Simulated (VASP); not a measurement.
# HoTaGe3 (P4mm) in VASP: relaxation of cell and atoms with PBE

Aim: the relaxation of cell and atoms of HoTaGe3 with PBE.

Program: VASP 6.6.1. These are calculated values, not measurements. Logs are shortened: lines on timing, memory, paths and dates and some standing lists are left out, and cuts for length are marked.

### 1 The cell of the first run

The structure is tetragonal, space group P4mm (No. 99). Conventional cell: a = 4.874 Å, b = 4.874 Å, c = 5.099 Å, α = 90.00°, β = 90.00°, γ = 90.00°. Ho (site symmetry 4mm) has 12 Ge at 3.11 to 4.00 Å and 4 Ta at 3.70 Å within 4.1 Å. Within 3.3 Å of Ta (site symmetry 4mm) lie 6 Ge at 2.49 to 2.61 Å. Ge (site symmetry 4mm) has 2 Ta at 2.49 to 2.61 Å and 4 Ge at 3.16 Å within 3.3 Å. Ge (site symmetry 2mm) has 2 Ta at 2.51 Å and 2 Ho at 3.11 Å and 2 Ge at 3.16 Å within 3.3 Å.

The cell was generated, and may not be a known phase.

### 2 Relaxation of cell and atoms, PBE

INCAR reads:

```
ALGO = Normal ; EDIFF = 1E-7
EDIFFG = -0.01 ; ENCUT = 500
GGA = PE ; GGA_COMPAT = F
IBRION = 2 ; ISIF = 3
ISMEAR = 0 ; LASPH = T
LCHARG = F ; LMAXMIX = 6
LREAL = F ; LWAVE = F
NELM = 200 ; NELMIN = 4
NSW = 100 ; PREC = Accurate
SIGMA = 0.1
```

KPOINTS reads:

```
k-points
0
Gamma
  8 8 8
```

POSCAR reads:

```
HoTaGe3
1.0
    4.8744520662      0.0000000000      0.0000000000
    0.0000000000      4.8744520662      0.0000000000
    0.0000000000      0.0000000000      5.0986040288
Ho Ta Ge
1 1 3
Direct
    0.0000000000      0.0000000000      0.8420717636
    0.5000000000      0.5000000000      0.5806324496
    0.5000000000      0.5000000000      0.0684728878
    0.5000000000      0.0000000000      0.4633963895
    0.0000000000      0.5000000000      0.4633963895
```

Potentials or basis: VASP PAW PBE potentials, release 64 (Ho_3, Ta_pv, Ge_d), 4f in core.

Command:

```
cat potpaw_PBE.64/Ho_3/POTCAR potpaw_PBE.64/Ta_pv/POTCAR potpaw_PBE.64/Ge_d/POTCAR > POTCAR
mpirun -np 1 vasp_std > vasp.out
```

OUTCAR:

```text
EDIFF = 1E-7
   EDIFFG = -0.01
   ENCUT = 500
   GGA = PE
   IBRION = 2
   ISIF = 3
   ISMEAR = 0
   LASPH = T
   LREAL = F
   NELM = 200
   NELMIN = 4
   NSW = 100
   PREC = Accurate

 ion  position               nearest neighbor table
   1  0.000  0.000  0.842-   4 3.11   5 3.11   5 3.11   4 3.11   2 3.70   2 3.70   2 3.70   2 3.70

   2  0.500  0.500  0.581-   3 2.49   4 2.51   5 2.51   4 2.51   5 2.51   3 2.61   1 3.70   1 3.70
                             1 3.70   1 3.70
   3  0.500  0.500  0.068-   2 2.49   2 2.61
   4  0.500  0.000  0.463-   2 2.51   2 2.51   1 3.11   1 3.11
   5  0.000  0.500  0.463-   2 2.51   2 2.51   1 3.11   1 3.11

  LATTYP: Found a simple tetragonal cell.
 ALAT       =     4.8744520662
 C/A-ratio  =     1.0459850583

  Lattice vectors:

 A1 = (   4.8744520662,   0.0000000000,   0.0000000000)
 A2 = (   0.0000000000,   4.8744520662,   0.0000000000)
 A3 = (   0.0000000000,   0.0000000000,   5.0986040288)

Analysis of symmetry for initial positions (statically):
=====================================================================
 Subroutine PRICEL returns:
 Original cell was already a primitive cell.

 Routine SETGRP: Setting up the symmetry group for a
 simple tetragonal supercell.

 Subroutine GETGRP returns: Found  8 space group operations
 (whereof  8 operations were pure point group operations)
 out of a pool of 16 trial point group operations.

The static configuration has the point symmetry C_4v.

Analysis of symmetry for dynamics (positions and initial velocities):
=====================================================================
 Subroutine PRICEL returns:
 Original cell was already a primitive cell.

 Routine SETGRP: Setting up the symmetry group for a
 simple tetragonal supercell.

 Subroutine GETGRP returns: Found  8 space group operations
 (whereof  8 operations were pure point group operations)
 out of a pool of 16 trial point group operations.

The dynamic configuration has the point symmetry C_4v.

 Subroutine INISYM returns: Found  8 space group operations
 (whereof  8 operations are pure point group operations),
 and found     1 'primitive' translations

----------------------------------------------------------------------------------------

                                     Primitive cell

  volume of cell :     121.1443

[... 116 lines left out ...]
  Fermi-wavevector in a.u.,A,eV,Ry     =   1.309497  2.474590 23.331022  1.714782
  Thomas-Fermi vector in A             =   2.440091
   LORBIT       =      0    0 simple, 1 ext, 2 COOP (PROOUT), +10 PAW based schemes
   GGA     = PE    functional components
   LHFCALC =     F    Hartree Fock is set to
   AEXX    =    0.0000 exact exchange contribution
   IVDW    =     0    specifies the selected vdW correction
   LEPSILON=     F    determine dielectric tensor
   LRPA    =     F    only Hartree local field effects (RPA)
 conjugate gradient relaxation of ions
 non-spin polarized calculation
 Gauss-broadening in eV      SIGMA  =   0.10
  energy-cutoff  :      500.00
  volume of cell :      121.14
 maximum number of plane-waves:      3116
 NGX is ok and might be reduce to    36

--------------------------------------- Ionic step        1  -------------------------------------------

 number of electron      61.9999951 magnetization

 Free energy of the ion-electron system (eV)
  ---------------------------------------------------
  ext. energy  EPLUGINS =         0.00000000
  ---------------------------------------------------
  free energy    TOTEN  =       -29.75195941 eV

  energy without entropy =      -29.74124589  energy(sigma->0) =      -29.74660265

------------------------ aborting loop because EDIFF is reached ----------------------------------------

  FORCE on cell =-STRESS in cart. coord.  units (eV):
  Direction    XX          YY          ZZ          XY          YZ          ZX
  --------------------------------------------------------------------------------------
  -------------------------------------------------------------------------------------
  Total       -0.4681832     -0.4681832      0.2466559      0.0000000      0.0000000      0.0000000
  in kB       -6.1918944     -6.1918944      3.2621147      0.0000000      0.0000000      0.0000000
  external PRESSURE =      -3.0405580 kB  Pullay stress =       0.0000000 kB
[... 98 lines left out ...]
  FREE ENERGIE OF THE ION-ELECTRON SYSTEM (eV)
  ---------------------------------------------------
  free  energy   TOTEN  =       -29.7565676768 eV

  energy  without entropy=      -29.7459046293  energy(sigma->0) =      -29.75123615

[... ionic steps 4 to 8 ...]

--------------------------------------- Ionic step        9  -------------------------------------------

 number of electron      61.9999945 magnetization

------------------------ aborting loop because EDIFF is reached ----------------------------------------
[... 73 lines left out ...]
--------------------------------------- Ionic step       11  -------------------------------------------

 number of electron      61.9999945 magnetization

 Free energy of the ion-electron system (eV)
  ---------------------------------------------------
  ext. energy  EPLUGINS =         0.00000000
  ---------------------------------------------------
  free energy    TOTEN  =       -29.75996111 eV

  energy without entropy =      -29.74936350  energy(sigma->0) =      -29.75466231

 E-fermi :   4.4671     XC(G=0): -10.2957

 val. band max:        4.4632752772   @ k =   0.1250   0.0000   0.1250
 cond. band min:       4.4746281764   @ k =   0.3750   0.2500   0.0000
 fundamental gap:      0.0113528992
 Fermi energy:         4.4671178901

 k-point     1 :       0.0000    0.0000    0.0000
  band No.  band energies     occupation
      1     -29.7940      2.00000
      2     -29.7714      2.00000
      3     -29.7714      2.00000
      4     -20.7458      2.00000
      5     -20.5339      2.00000
      6     -20.5339      2.00000
[... 949 lines left out ...]
     36       6.7009      0.00000
     37       7.4743      0.00000

 [... further k-points ...]

------------------------ aborting loop because EDIFF is reached ----------------------------------------

  FORCE on cell =-STRESS in cart. coord.  units (eV):
  Direction    XX          YY          ZZ          XY          YZ          ZX
  --------------------------------------------------------------------------------------
  -------------------------------------------------------------------------------------
  Total       -0.0036128     -0.0036128      0.0209641      0.0000000     -0.0000000      0.0000000
  in kB       -0.0481246     -0.0481246      0.2792546      0.0000000     -0.0000000      0.0000000
  external PRESSURE =       0.0610018 kB  Pullay stress =       0.0000000 kB
[... 20 lines left out ...]
  FREE ENERGIE OF THE ION-ELECTRON SYSTEM (eV)
  ---------------------------------------------------
  free  energy   TOTEN  =       -29.7599611146 eV

  energy  without entropy=      -29.7493634980  energy(sigma->0) =      -29.75466231

 reached required accuracy - stopping structural energy minimisation
```

Run time: 12 min. Hardware: 1 thread of Intel Xeon 6975P-C (Granite Rapids), shared host; peak memory 0.45 GiB.

What came out:

```
Free energy                           : -29.7600 eV
Relaxed volume                        : 24.06 Å³/atom
Relaxed cell                          : a = 4.853 Å, b = 4.853 Å, c = 5.108 Å, α = 90.00°, β = 90.00°, γ = 90.00°
Space group after relaxing (to 0.1 Å) : P4mm (No. 99)
Energy gained by relaxing             : 1.6 meV/atom
Ionic steps                           : 11
Pressure after relaxing               : 0.0 GPa
Largest force after relaxing          : 0.007 eV/Å
Band gap on the k mesh                : zero (bands 31 and 32 overlap by 1.77 eV)
```

Forces on the atoms (eV/Å):
```
Ho   0.000  0.000  0.000
Ta   0.000  0.000  0.007
Ge   0.000  0.000  0.003
Ge   0.000  0.000 -0.005
Ge   0.000  0.000 -0.005
```

The path:
| step | energy change (eV) | largest force (eV/Å) | pressure (GPa) | volume (Å³) |
| --- | --- | --- | --- | --- |
| 1 | 0.0000 | 0.2698 | -0.30 | 121.14 |
| 2 | -0.0046 | 0.1370 | 0.25 | 120.34 |
| 3 | -0.0046 | 0.1368 | 0.24 | 120.36 |
| 4 | -0.0057 | 0.0918 | -0.12 | 120.81 |
| 5 | -0.0058 | 0.0858 | -0.17 | 120.87 |
| 6 | -0.0068 | 0.0609 | -0.12 | 120.70 |
| 7 | -0.0079 | 0.0141 | -0.01 | 120.34 |
| 8 | -0.0080 | 0.0236 | 0.01 | 120.27 |
| 9 | -0.0080 | 0.0284 | -0.03 | 120.31 |
| 10 | -0.0080 | 0.0133 | -0.01 | 120.29 |
| 11 | -0.0080 | 0.0066 | 0.01 | 120.28 |

Final structure:
```
Ho Ta Ge
1.0
     4.85262    0.00000    0.00000
     0.00000    4.85262    0.00000
     0.00000    0.00000    5.10780
Ho Ta Ge
1 1 3
Direct
  0.00000 0.00000 0.85126
  0.50000 0.50000 0.57956
  0.50000 0.50000 0.06358
  0.50000 0.00000 0.46179
  0.00000 0.50000 0.46179
```

Levels at points of the mesh, in eV from the Fermi level:
```
           k point  band 29  band 30  band 31  band 32  band 33  band 34
(0.00, 0.00, 0.00)    -0.22    -0.22     0.03     0.09     0.09     0.16
(0.50, 0.00, 0.00)    -2.14    -1.64    -1.08    -0.73     0.76     1.95
(0.50, 0.50, 0.00)    -1.99    -1.13    -1.13    -1.01     0.85     1.72
(0.00, 0.00, 0.50)    -1.46    -1.01    -1.01    -0.42     1.38     1.38
(0.50, 0.00, 0.50)    -2.16    -0.65    -0.55    -0.52     1.39     2.08
(0.50, 0.50, 0.50)    -2.03    -1.97     0.09     1.46     1.46     2.03
```

Caveat: spin-orbit coupling is left out, which moves the levels of the heavy elements; the 4f electrons are frozen in the core, so they carry no moment and show no levels. Spin polarisation is off, so any magnetic state and its effect on volume and gap are missing.
